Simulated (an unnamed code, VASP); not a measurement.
# Two plane-wave programs on Ta3AlN

```xyz
5
Lattice="4.1388 0.0000 0.0000 0.0000 4.1388 0.0000 0.0000 0.0000 4.1388" Properties=species:S:1:pos:R:3 pbc="T T T"
Al    0.0000    0.0000    0.0000
N     2.0694    2.0694    2.0694
Ta    2.0694    2.0694    0.0000
Ta    0.0000    2.0694    2.0694
Ta    2.0694    0.0000    2.0694
```

Alike in both runs: task single point; functional PBE; k mesh 8 × 8 × 8; no spin polarisation.

|  | VASP | unnamed code |
| --- | --- | --- |
| version | VASP 6.6.1 | unnamed code |
| potentials or method | VASP PAW PBE potentials, release 64 (Al, N, Ta_pv), cutoff 600 eV | PAW plane waves |
| occupations | fermi-dirac, width 0.1 eV | fermi-dirac |
| valence electrons in the cell | 41 | 47 |

The unnamed code gave:

* pressure (GPa): 19.5

Q: What did VASP give for the same quantities?

A: Pressure (GPa): 20.0.

VASP's potentials hold 41 valence electrons a cell and the unnamed code's 47, so a difference there can come from the potentials and not from the codes.

Neither program's run includes spin-orbit coupling.
